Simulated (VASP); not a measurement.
# WSeS in VASP: single point with r2SCAN

Aim: the single point of WSeS with r2SCAN.

All numbers are computed with VASP 6.6.1; they aren't measurements. Logs are shortened: lines on timing, memory, paths and dates and some standing lists are left out, and cuts for length are marked.

### Step 1. The cell of the first run

The cell holds a slab with vacuum, 3 atoms: a = 3.215 Å, b = 3.215 Å, c = 24.720 Å, α = 90.00°, β = 90.00°, γ = 120.00°.

### Step 2. Single point, r2SCAN

File POSCAR:

```
WSeS
1.0
    3.2149311298      0.0000000000      0.0000000000
   -1.6074655649      2.7842120298      0.0000000000
    0.0000000000      0.0000000000     24.7200000000
S W Se
1 1 1
Direct
    0.3333333333      0.6666666667      0.5662558945
    0.6666666667      0.3333333333      0.6284573743
    0.3333333333      0.6666666667      0.6974575768
```

File INCAR.step1:

```
ALGO = Normal
DIPOL = 0.5 0.5 0.631
EDIFF = 1E-5
ENCUT = 440
GGA = PE
GGA_COMPAT = False
IDIPOL = 3
ISMEAR = 0
LASPH = True
LCHARG = False
LDIPOL = True
LREAL = False
LWAVE = True
NBANDS = 20
NELM = 120
NELMDL = -8
PREC = Accurate
SIGMA = 0.04
```

File INCAR.step2:

```
ALGO = Normal
DIPOL = 0.5 0.5 0.631
EDIFF = 1E-6
ENCUT = 440
GGA_COMPAT = False
IDIPOL = 3
ISIF = 2
ISMEAR = 0
ISTART = 1
LASPH = True
LCHARG = False
LDIPOL = True
LMIXTAU = True
LREAL = False
LWAVE = False
METAGGA = R2SCAN
NBANDS = 20
NELM = 120
PREC = Accurate
SIGMA = 0.04
```

File KPOINTS:

```
k-points
0
Gamma
  12 12 1
```

Potentials or basis: VASP PAW PBE potentials, release 64 (S, W_sv, Se).

The run is started by

```sh
$ cat potpaw_PBE.64/S/POTCAR potpaw_PBE.64/W_sv/POTCAR potpaw_PBE.64/Se/POTCAR > POTCAR
$ cp INCAR.step1 INCAR
$ mpirun -np 1 vasp_std > vasp.out
$ cp INCAR.step2 INCAR
$ mpirun -np 1 vasp_std > vasp.out
```

OUTCAR:

```text
EDIFF = 1E-6
   ENCUT = 440
   ISIF = 2
   ISMEAR = 0
   ISTART = 1
   LASPH = True
   LREAL = False
   METAGGA = R2SCAN
   NELM = 120
   PREC = Accurate

 ion  position               nearest neighbor table
   1  0.333  0.667  0.566-   2 2.41   2 2.41   2 2.41
   2  0.667  0.333  0.628-   1 2.41   1 2.41   1 2.41   3 2.52   3 2.52   3 2.52
   3  0.333  0.667  0.697-   2 2.52   2 2.52   2 2.52

  LATTYP: Found a hexagonal cell.
 ALAT       =     3.2149311298
 C/A-ratio  =     7.6891227221

  Lattice vectors:

 A1 = (   3.2149311298,   0.0000000000,   0.0000000000)
 A2 = (  -1.6074655649,   2.7842120298,   0.0000000000)
 A3 = (   0.0000000000,   0.0000000000,  24.7200000000)

Analysis of symmetry for initial positions (statically):
=====================================================================
 Subroutine PRICEL returns:
 Original cell was already a primitive cell.

 Routine SETGRP: Setting up the symmetry group for a
 hexagonal supercell.

 Subroutine GETGRP returns: Found  6 space group operations
 (whereof  6 operations were pure point group operations)
 out of a pool of 24 trial point group operations.

The static configuration has the point symmetry C_3v.

Analysis of symmetry for dynamics (positions and initial velocities):
=====================================================================
 Subroutine PRICEL returns:
 Original cell was already a primitive cell.

 Routine SETGRP: Setting up the symmetry group for a
 hexagonal supercell.

 Subroutine GETGRP returns: Found  6 space group operations
 (whereof  6 operations were pure point group operations)
 out of a pool of 24 trial point group operations.

The dynamic configuration has the point symmetry C_3v.

 Subroutine INISYM returns: Found  6 space group operations
 (whereof  6 operations are pure point group operations),
 and found     1 'primitive' translations

----------------------------------------------------------------------------------------

                                     Primitive cell

  volume of cell :     221.2700

  direct lattice vectors                    reciprocal lattice vectors
     3.214931130  0.000000000  0.000000000     0.311048654  0.179584024  0.000000000
    -1.607465565  2.784212030  0.000000000     0.000000000  0.359168048  0.000000000
     0.000000000  0.000000000 24.720000000     0.000000000  0.000000000  0.040453074

  length of vectors
     3.214931130  3.214931130 24.720000000     0.359168048  0.359168048  0.040453074

[... 81 lines left out ...]
   NFREE  =      0    steps in history (QN), initial steepest desc. (CG)
   ISIF   =      2    stress and relaxation
   ISYM   =      2    0-nonsym 1-usesym 2-fastsym
   POTIM  = 0.5000    time-step for ionic-motion
   TEBEG  =    0.0;   TEEND  =   0.0 temperature during run
   PSTRESS=    0.0 pullay stress
   NELECT =      26.0000    total number of electrons
   NUPDOWN=      -1.0000    fix difference up-down
   EMIN   =  10.00;   EMAX   =-10.00  energy-range for DOS
   EFERMI =   0.00;   METHOD = LEGACY
   ISMEAR =     0;   SIGMA  =   0.04  broadening in eV -4-tet -1-fermi 0-gaus
   EFERMI_NEDOS =   21; number of points for ismear=-14 and -15
   IALGO  =     38    algorithm
   IMIX   =      4    mixing-type and parameters
     AMIX     =   0.40;   BMIX     =  1.00
     AMIX_MAG =   1.60;   BMIX_MAG =  1.00
  volume/ion in A,a.u.               =      73.76       497.73
  Fermi-wavevector in a.u.,A,eV,Ry     =   0.801848  1.515272  8.747995  0.642959
  Thomas-Fermi vector in A             =   1.909413
   LORBIT       =      0    0 simple, 1 ext, 2 COOP (PROOUT), +10 PAW based schemes
   METAGGA = R2SCAN    functional components
   LHFCALC =     F    Hartree Fock is set to
   AEXX    =    0.0000 exact exchange contribution
   IVDW    =     0    specifies the selected vdW correction
   LEPSILON=     F    determine dielectric tensor
   LRPA    =     F    only Hartree local field effects (RPA)
 non-spin polarized calculation
 Gauss-broadening in eV      SIGMA  =   0.04
  energy-cutoff  :      440.00
  volume of cell :      221.27
 maximum number of plane-waves:      4741
 NGX is ok and might be reduce to    24
   NGX = 11   NGY = 11   NGZ = 85

 number of electron      26.0000004 magnetization

 dipolmoment           0.000000      0.000000     -0.034563 electrons x Angstroem

 Free energy of the ion-electron system (eV)
  ---------------------------------------------------
  ext. energy  EPLUGINS =         0.00000000
  ---------------------------------------------------
  free energy    TOTEN  =       -75.85087508 eV

  energy without entropy =      -75.85087508  energy(sigma->0) =      -75.85087508

 E-fermi :  -2.2456     XC(G=0):  -3.2417

 val. band max:       -2.5647293633   @ k =   0.3333   0.3333   0.0000
 cond. band min:      -0.6290702182   @ k =   0.3333   0.3333   0.0000
 fundamental gap:      1.9356591451
 Fermi energy:        -2.2455675480

 k-point     1 :       0.0000    0.0000    0.0000
  band No.  band energies     occupation
      1     -78.4843      2.00000
      2     -42.0932      2.00000
      3     -41.9277      2.00000
      4     -41.9277      2.00000
      5     -18.1205      2.00000
      6     -16.5324      2.00000
[... 426 lines left out ...]
     19       4.6814      0.00000
     20       7.2173      0.00000

------------------------ aborting loop because EDIFF is reached ----------------------------------------

 vacuum level on the upper side and lower side of the slab       (xc-potential included)        -0.311         0.376

  FORCE on cell =-STRESS in cart. coord.  units (eV):
  Direction    XX          YY          ZZ          XY          YZ          ZX
  --------------------------------------------------------------------------------------
  -------------------------------------------------------------------------------------
  Total        1.0616718      1.0616718      0.0765083      0.0000000      0.0000000      0.0000000
  in kB        7.6873812      7.6873812      0.5539836      0.0000000      0.0000000      0.0000000
  external PRESSURE =       5.3095820 kB  Pullay stress =       0.0000000 kB

 VOLUME and BASIS-vectors are now :
 -----------------------------------------------------------------------------
  energy-cutoff  :      440.00
  volume of cell :      221.27
      direct lattice vectors                 reciprocal lattice vectors
     3.214931130  0.000000000  0.000000000     0.311048654  0.179584024  0.000000000
    -1.607465565  2.784212030  0.000000000     0.000000000  0.359168048  0.000000000
     0.000000000  0.000000000 24.720000000     0.000000000  0.000000000  0.040453074

 POSITION                                       TOTAL-FORCE (eV/Angst)
 -----------------------------------------------------------------------------------
     -0.00000      1.85614     13.99785         0.000000     -0.000000     -0.004996
      1.60747      0.92807     15.53547        -0.000000      0.000000     -0.049136
     -0.00000      1.85614     17.24115         0.000000      0.000000      0.054132
 -----------------------------------------------------------------------------------
    total drift:                               -0.000000     -0.000000     -0.000004

  FREE ENERGIE OF THE ION-ELECTRON SYSTEM (eV)
  ---------------------------------------------------
  free  energy   TOTEN  =       -75.8508750752 eV

  energy  without entropy=      -75.8508750752  energy(sigma->0) =      -75.85087508

 vacuum level on the upper side and lower side of the slab         2.705         3.406
```

OUTCAR.step1:

```text
EDIFF = 1E-5
   ENCUT = 440
   GGA = PE
   ISMEAR = 0
   LASPH = True
   LREAL = False
   NELM = 120
   NELMDL = -8
   PREC = Accurate

[... 659 lines left out ...]
     -0.00000      1.85614     17.24115         0.000000     -0.000000      0.422729
 -----------------------------------------------------------------------------------
    total drift:                                0.000000      0.000000     -0.000108

  FREE ENERGIE OF THE ION-ELECTRON SYSTEM (eV)
  ---------------------------------------------------
  free  energy   TOTEN  =       -22.5978246612 eV

  energy  without entropy=      -22.5978246612  energy(sigma->0) =      -22.59782466

 vacuum level on the upper side and lower side of the slab         2.661         3.361
```

OSZICAR.step1:

```text
N       E                     dE             d eps       ncg     rms          rms(c)
DAV:   1     0.169603626563E+03    0.16960E+03   -0.12362E+04   912   0.890E+02
DAV:   2    -0.885628315243E+01   -0.17846E+03   -0.17455E+03  1016   0.221E+02
DAV:   3    -0.235391139749E+02   -0.14683E+02   -0.14599E+02  1096   0.629E+01
[... 15 lines left out ...]
DAV:  19    -0.225977032881E+02   -0.87552E-04   -0.20080E-05   820   0.157E-02    0.101E-02
DAV:  20    -0.225977618097E+02   -0.58522E-04   -0.28908E-06   768   0.758E-03    0.824E-03
DAV:  21    -0.225977903308E+02   -0.28521E-04   -0.65514E-07   664   0.345E-03    0.747E-03
DAV:  22    -0.225978165677E+02   -0.26237E-04   -0.88431E-07   716   0.352E-03    0.281E-03
DAV:  23    -0.225978246612E+02   -0.80935E-05   -0.19750E-07   640   0.170E-03
   1 F= -.22597825E+02 E0= -.22597825E+02  d E =-.140984E-21
```

It took 8.8 min on 1 thread of AMD EPYC 7R43 (Zen 3), shared host; peak memory 0.35 GiB.

Results:

| Item | Value |
| --- | --- |
| Free energy | -75.8509 eV |
| Largest force | 0.054 eV/Å |
| Band gap on the k mesh | 1.94 eV |

Forces on the atoms (eV/Å):
```
S    0.000  0.000 -0.005
W    0.000  0.000 -0.049
Se   0.000  0.000  0.054
```

Caveat: the PAW data sets were made with another functional, which shifts forces and pressure a little; spin-orbit coupling is left out, which moves the levels of the heavy elements.
